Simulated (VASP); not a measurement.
Set up this calculation in VASP 6.6.1, as the native input.

- Task: single point
- Functional: PBE
- Potentials or basis: VASP PAW PBE potentials, release 64 (Si, Ru_pv)
- Cutoff: 500 eV
- k mesh: 3 × 3 × 3
- Occupations: gaussian, width 0.2 eV
- Spin: no spin polarisation
- Dipole correction: no
- Further INCAR settings: ALGO = Normal; EDIFF = 1e-06; NBANDS = 43

The structure of Si3Ru4 lies in POSCAR:

```
Si3Ru4
1.0
    4.9135517353      0.0000000000      0.0000000000
    0.0000000000      4.9135517353      0.0000000000
    0.0000000000      0.0000000000      4.9135517353
Si Ru
3 4
Direct
    0.5000000000      0.0000000000      0.0000000000
    0.0000000000      0.5000000000      0.0000000000
    0.0000000000      0.0000000000      0.5000000000
    0.0000000000      0.5000000000      0.5000000000
    0.5000000000      0.0000000000      0.5000000000
    0.5000000000      0.5000000000      0.0000000000
    0.5000000000      0.5000000000      0.5000000000
```

These files were run (other wordings do the same):

INCAR

```
PREC = Accurate ; ENCUT = 500
EDIFF = 1E-6 ; ISMEAR = 0
SIGMA = 0.2 ; LREAL = False
LASPH = True ; NELM = 120
ALGO = Normal ; ISIF = 2
LWAVE = False ; LCHARG = False
GGA = PE ; NBANDS = 43
GGA_COMPAT = False
```

KPOINTS

```
Automatic mesh
0
Gamma
  3 3 3
```

Potentials or basis: VASP PAW PBE potentials, release 64 (Si, Ru_pv).

Command:

```bash
$ cat potpaw_PBE.64/Si/POTCAR potpaw_PBE.64/Ru_pv/POTCAR > POTCAR
$ mpirun -np 1 vasp_std > vasp.out
```

It gave:

* Pressure: 0.0 GPa
* Band gap on the k mesh: zero (band 34 reaches 9.11 eV, above the bottom of band 35 at 8.52 eV)

Caveat: the k points lie up to 0.43 Å⁻¹ apart.

It took 18 s on 1 thread of Intel(R) Xeon(R) Platinum 8259CL CPU @ 2.50GHz (Skylake/Cascade Lake), on a shared host, peak memory 0.2 GiB.
